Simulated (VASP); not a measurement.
# CuGe4 in VASP: further runs, part 2 of 3

VASP 6.6.1. Earlier steps stand in the parts before.

## 3. Single point, PBE

Contents of INCAR:

```
ALGO = Normal ; DIPOL = 0.5 0.5 0.345
EDIFF = 1E-6 ; ENCUT = 520
GGA = PE ; IDIPOL = 3
ISIF = 2 ; ISMEAR = 0
LASPH = T ; LCHARG = T
LDIPOL = T ; LELF = T
LREAL = F ; LVACPOTAV = T
LVHAR = T ; LWAVE = F
NBANDS = 42 ; NELM = 80
PREC = Accurate ; SIGMA = 0.1
```

Contents of KPOINTS:

```
k-points
0
Gamma
  7 7 1
```

Contents of POSCAR:

```
CuGe4
1.0
    4.0740542205      0.0000000000      0.0000000000
    0.0000000000      4.0740542205      0.0000000000
    0.0000000000      0.0000000000     19.8557568590
Ge Cu
4 1
Direct
    0.0000000000      0.5000000000      0.2014529100
    0.0000000000      0.0000000000      0.2739958855
    0.5000000000      0.0000000000      0.3493666156
    0.5000000000      0.5000000000      0.4208228837
    0.5000000000      1.0000000000      0.4802045123
```

Potentials or basis: VASP PAW PBE potentials, release 64 (Ge_d, Cu).

Started as:

```sh
$ cat potpaw_PBE.64/Ge_d/POTCAR potpaw_PBE.64/Cu/POTCAR > POTCAR
$ mpirun -np 1 vasp_std > vasp.out
```

OUTCAR:

```text
EDIFF = 1E-6
   ENCUT = 520
   GGA = PE
   ISIF = 2
   ISMEAR = 0
   LASPH = T
   LREAL = F
   NELM = 80
   PREC = Accurate

 ion  position               nearest neighbor table
   1  0.000  0.500  0.201-   2 2.49   2 2.49
   2  0.000  0.000  0.274-   1 2.49   1 2.49   3 2.53   3 2.53
   3  0.500  0.000  0.349-   4 2.48   4 2.48   2 2.53   2 2.53   5 2.60
   4  0.500  0.500  0.421-   5 2.35   5 2.35   3 2.48   3 2.48
   5  0.500  0.000  0.480-   4 2.35   4 2.35   3 2.60

  LATTYP: Found a simple tetragonal cell.
 ALAT       =     4.0740542205
 C/A-ratio  =     4.8737095248

  Lattice vectors:

 A1 = (   4.0740542205,   0.0000000000,   0.0000000000)
 A2 = (   0.0000000000,   4.0740542205,   0.0000000000)
 A3 = (   0.0000000000,   0.0000000000,  19.8557568590)

Analysis of symmetry for initial positions (statically):
=====================================================================
 Subroutine PRICEL returns:
 Original cell was already a primitive cell.

 Routine SETGRP: Setting up the symmetry group for a
 simple tetragonal supercell.

 Subroutine GETGRP returns: Found  4 space group operations
 (whereof  4 operations were pure point group operations)
 out of a pool of 16 trial point group operations.

The static configuration has the point symmetry C_2v.

Analysis of symmetry for dynamics (positions and initial velocities):
=====================================================================
 Subroutine PRICEL returns:
 Original cell was already a primitive cell.

 Routine SETGRP: Setting up the symmetry group for a
 simple tetragonal supercell.

 Subroutine GETGRP returns: Found  4 space group operations
 (whereof  4 operations were pure point group operations)
 out of a pool of 16 trial point group operations.

The dynamic configuration has the point symmetry C_2v.

 Subroutine INISYM returns: Found  4 space group operations
 (whereof  4 operations are pure point group operations),
 and found     1 'primitive' translations

----------------------------------------------------------------------------------------

                                     Primitive cell

  volume of cell :     329.5642

  direct lattice vectors                    reciprocal lattice vectors
     4.074054220  0.000000000  0.000000000     0.245455742  0.000000000  0.000000000
     0.000000000  4.074054220  0.000000000     0.000000000  0.245455742  0.000000000
     0.000000000  0.000000000 19.855756859     0.000000000  0.000000000  0.050363228

  length of vectors
     4.074054220  4.074054220 19.855756859     0.245455742  0.245455742  0.050363228

  position of ions in fractional coordinates (direct lattice)
     0.000000000  0.500000000  0.201452910
     0.000000000  0.000000000  0.273995885
     0.500000000  0.000000000  0.349366616
     0.500000000  0.500000000  0.420822884
     0.500000000  0.000000000  0.480204512

  ion indices of the primitive-cell ions
   primitive index   ion index
                 1           1
                 2           2
                 3           3
                 4           4
                 5           5

[... 26 lines left out ...]
 Following reciprocal coordinates:
            Coordinates               Weight
  0.000000  0.000000  0.000000      1.000000
  0.142857  0.000000  0.000000      2.000000
  0.000000  0.142857  0.000000      2.000000
  0.285714  0.000000  0.000000      2.000000
  0.000000  0.285714  0.000000      2.000000
  0.428571  0.000000  0.000000      2.000000
[... 8 lines left out ...]
 -0.285714  0.428571  0.000000      4.000000
  0.428571  0.428571  0.000000      4.000000
   k-points           NKPTS =     16   k-points in BZ     NKDIM =     16   number of bands    NBANDS=     42
   number of dos      NEDOS =    301   number of ions     NIONS =      5
   total plane-waves  NPLWV = 135000
   dimension x,y,z NGX =    30 NGY =   30 NGZ =  150
   dimension x,y,z NGXF=    60 NGYF=   60 NGZF=  300
   ions per type =               4   1
   NGX,Y,Z   is equivalent  to a cutoff of  12.24, 12.24, 12.56 a.u.
   NGXF,Y,Z  is equivalent  to a cutoff of  24.48, 24.48, 25.12 a.u.
 SYSTEM =  unknown system
   PREC   = accura    normal or accurate (medium, high low for compatibility)
   ISTART =      0    job   : 0-new  1-cont  2-samecut
   ICHARG =      2    charge: 1-file 2-atom 10-const
   ISPIN  =      1    spin polarized calculation?
   LNONCOLLINEAR =      F non collinear calculations
   LSORBIT =      F    spin-orbit coupling
   LASPH  =      T    aspherical Exc in radial PAW
   ENCUT  =  520.0 eV  38.22 Ry    6.18 a.u.   7.58  7.58 36.92*2*pi/ulx,y,z
   NELM   =     80;   NELMIN=  2; NELMDL= -5     # of ELM steps
   EDIFF  = 0.1E-05   stopping-criterion for ELM
   LREAL  =      F    real-space projection
   EDIFFG = 0.1E-04   stopping-criterion for IOM
   NSW    =      0    number of steps for IOM
   IBRION =     -1    ionic relax: 0-MD 1-quasi-New 2-CG
   NFREE  =      0    steps in history (QN), initial steepest desc. (CG)
   ISIF   =      2    stress and relaxation
   ISYM   =      2    0-nonsym 1-usesym 2-fastsym
   POTIM  = 0.5000    time-step for ionic-motion
   TEBEG  =    0.0;   TEEND  =   0.0 temperature during run
   PSTRESS=    0.0 pullay stress
   NELECT =      67.0000    total number of electrons
   NUPDOWN=      -1.0000    fix difference up-down
   EMIN   =  10.00;   EMAX   =-10.00  energy-range for DOS
   EFERMI =   0.00;   METHOD = LEGACY
   ISMEAR =     0;   SIGMA  =   0.10  broadening in eV -4-tet -1-fermi 0-gaus
   EFERMI_NEDOS =   21; number of points for ismear=-14 and -15
   IALGO  =     38    algorithm
   IMIX   =      4    mixing-type and parameters
     AMIX     =   0.40;   BMIX     =  1.00
     AMIX_MAG =   1.60;   BMIX_MAG =  1.00
  volume/ion in A,a.u.               =      65.91       444.80
  Fermi-wavevector in a.u.,A,eV,Ry     =   0.962616  1.819080 12.607561  0.926630
  Thomas-Fermi vector in A             =   2.092090
   LORBIT       =      0    0 simple, 1 ext, 2 COOP (PROOUT), +10 PAW based schemes
   GGA     = PE    functional components
   LHFCALC =     F    Hartree Fock is set to
   AEXX    =    0.0000 exact exchange contribution
   IVDW    =     0    specifies the selected vdW correction
   LEPSILON=     F    determine dielectric tensor
   LRPA    =     F    only Hartree local field effects (RPA)
 non-spin polarized calculation
 Gauss-broadening in eV      SIGMA  =   0.10
  energy-cutoff  :      520.00
  volume of cell :      329.56
 maximum number of plane-waves:      8917
   NGX = 15   NGY = 15   NGZ = 73

 dipolmoment           0.000000      0.000000      0.098353 electrons x Angstroem

 number of electron      66.9999935 magnetization

 dipolmoment           0.000000      0.000000     -0.063435 electrons x Angstroem

 Free energy of the ion-electron system (eV)
  ---------------------------------------------------
  ext. energy  EPLUGINS =         0.00000000
  ---------------------------------------------------
  free energy    TOTEN  =       -18.20954090 eV

  energy without entropy =      -18.20047533  energy(sigma->0) =      -18.20500812

 E-fermi :  -1.4982     XC(G=0):  -4.2473

 val. band max:       -1.5573929037   @ k =   0.4286   0.4286   0.0000
 cond. band min:      -1.4710500738   @ k =   0.4286   0.1429   0.0000
 fundamental gap:      0.0863428299
 Fermi energy:        -1.4981767056

 k-point     1 :       0.0000    0.0000    0.0000
  band No.  band energies     occupation
      1     -26.1820      2.00000
      2     -26.1391      2.00000
      3     -26.1346      2.00000
      4     -26.1320      2.00000
      5     -26.0902      2.00000
      6     -26.0000      2.00000
[... 709 lines left out ...]
     41       3.4463      0.00000
     42       4.4614      0.00000

------------------------ aborting loop because EDIFF is reached ----------------------------------------

  FORCE on cell =-STRESS in cart. coord.  units (eV):
  Direction    XX          YY          ZZ          XY          YZ          ZX
  --------------------------------------------------------------------------------------
  -------------------------------------------------------------------------------------
  Total       -2.4977954      0.8545869      0.7886475      0.0000000      0.0000000      0.0000000
  in kB      -12.1430392      4.1545766      3.8340120      0.0000000      0.0000000      0.0000000
  external PRESSURE =      -1.3848169 kB  Pullay stress =       0.0000000 kB

 VOLUME and BASIS-vectors are now :
 -----------------------------------------------------------------------------
  energy-cutoff  :      520.00
  volume of cell :      329.56
      direct lattice vectors                 reciprocal lattice vectors
     4.074054220  0.000000000  0.000000000     0.245455742  0.000000000  0.000000000
     0.000000000  4.074054220  0.000000000     0.000000000  0.245455742  0.000000000
     0.000000000  0.000000000 19.855756859     0.000000000  0.000000000  0.050363228

 POSITION                                       TOTAL-FORCE (eV/Angst)
 -----------------------------------------------------------------------------------
      0.00000      2.03703      4.00000         0.000000      0.000000      0.015253
      0.00000      0.00000      5.44040         0.000000      0.000000      0.018139
      2.03703      0.00000      6.93694         0.000000      0.000000     -0.638087
      2.03703      2.03703      8.35576         0.000000      0.000000      0.567036
      2.03703      0.00000      9.53482         0.000000      0.000000      0.037661
 -----------------------------------------------------------------------------------
    total drift:                                0.000000      0.000000      0.002901

  FREE ENERGIE OF THE ION-ELECTRON SYSTEM (eV)
  ---------------------------------------------------
  free  energy   TOTEN  =       -18.2095408975 eV

  energy  without entropy=      -18.2004753331  energy(sigma->0) =      -18.20500812

 vacuum level on the upper side and lower side of the slab         2.627         3.318
```

OSZICAR:

```text
N       E                     dE             d eps       ncg     rms          rms(c)
DAV:   1     0.594639113336E+03    0.59464E+03   -0.33568E+04  1632   0.255E+03
DAV:   2     0.825046323501E+02   -0.51213E+03   -0.49916E+03  1440   0.674E+02
DAV:   3    -0.135892949717E+02   -0.96094E+02   -0.94281E+02  1848   0.207E+02
[... 17 lines left out ...]
DAV:  21    -0.182095161416E+02   -0.31128E-04   -0.20526E-06  1092   0.141E-02    0.120E-03
DAV:  22    -0.182095314224E+02   -0.15281E-04   -0.13948E-06  1064   0.195E-02    0.902E-04
DAV:  23    -0.182095372290E+02   -0.58066E-05   -0.33337E-07  1032   0.992E-03    0.454E-04
DAV:  24    -0.182095401175E+02   -0.28886E-05   -0.25045E-07   956   0.588E-03    0.255E-04
DAV:  25    -0.182095408975E+02   -0.77993E-06   -0.79571E-08   962   0.492E-03
   1 F= -.18209541E+02 E0= -.18205008E+02  d E =-.906556E-02
```

stdout:

```text
POSCAR found type information on POSCAR GeCu
 POSCAR found :  2 types and       5 ions
 scaLAPACK will be used
 LDA part: xc-table for (Slater+PW92), standard interpolation
 POSCAR, INCAR and KPOINTS ok, starting setup
 FFT: planning ... GRIDC
 FFT: planning ... GRID_SOFT
 FFT: planning ... GRID
 WAVECAR not read
 entering main loop
 -----------------------------------------------------------------------------
|                                                                             |
|           W    W    AA    RRRRR   N    N  II  N    N   GGGG   !!!           |
|           W    W   A  A   R    R  NN   N  II  NN   N  G    G  !!!           |
|           W    W  A    A  R    R  N N  N  II  N N  N  G       !!!           |
|           W WW W  AAAAAA  RRRRR   N  N N  II  N  N N  G  GGG   !            |
|           WW  WW  A    A  R   R   N   NN  II  N   NN  G    G                |
|           W    W  A    A  R    R  N    N  II  N    N   GGGG   !!!           |
|                                                                             |
|     Did not find any points to average over, which means that no vacuum     |
|     field-free region was found. Please increase the size of  your cell     |
|     in the dimension of the dipole correction to obtain accurate            |
|     workfunction values.                                                    |
|                                                                             |
 -----------------------------------------------------------------------------
```

Wall time 9.9 min (1 thread of AMD EPYC 7R43 (Zen 3), shared host); peak memory 0.41 GiB.

Results:

```yaml
Free_energy: -18.2095 eV
Largest_force: 0.638 eV/Å
Band_gap_on_the_k_mesh: zero (an odd number of electrons rules out a gap without spin polarisation)
```

Forces in eV/Å, atoms in the order of the input:
```
Ge   0.000  0.000  0.015
Ge   0.000  0.000  0.018
Ge   0.000  0.000 -0.638
Ge   0.000  0.000  0.567
Cu   0.000  0.000  0.038
```

Caveat: an odd number of electrons without spin polarisation forces a metal; a magnetic or distorted state may lie lower.

(Continued in part 3 of 3.)

The gap in the log of VASP goes by the Fermi energy; the results here count the filled bands.